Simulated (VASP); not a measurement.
CaO:

```
Ca O
1.0
     2.90321    0.00435    0.00000
     0.00435    2.90321    0.00000
     0.00000    0.00000    2.90321
Ca O
1 1
Direct
  0.00000 0.00000 0.00000
  0.50000 0.50000 0.50000
```

This cell differs from its parent crystal: shear xy strain +0.3%.

Base run:

* Program: VASP 6.6.1
* Functional: PBE
* Potentials or basis: VASP PAW PBE potentials, release 64 (Ca_sv, O)
* Cutoff: 520 eV
* k mesh: 8 × 8 × 8
* Occupations: fermi-dirac, width 0.02 eV
* Spin: no spin polarisation

Its results: band gap on the k mesh 2.76 eV (least direct gap 3.06 eV); pressure 4.3 GPa.

The run is repeated on the same cell with these changes: functional from PBE to r2SCAN; occupations from fermi-dirac, width 0.02 eV to gaussian, width 0.01 eV. What comes out?

Band gap on the k mesh 3.28 eV (least direct gap 3.58 eV); pressure 1.0 GPa.

Caveats: the structure was generated, so it needn't be the stable form of CaO; the cell stands under pressure (at least some runs); the PAW data sets were made with another functional, which shifts forces and pressure a little (at least some runs).

A k mesh can miss the band edges.

Wall time of the runs with 2 atoms in the input: PBE single point, 28 s; r2SCAN single point, 91 s. They ran on one MPI rank of Intel Xeon Platinum 8259CL (Skylake/Cascade Lake). Launch command: `mpirun -np 1 vasp_std > vasp.out`. The times give a sense of scale, and aren't a controlled comparison. The hosts were shared with other jobs.
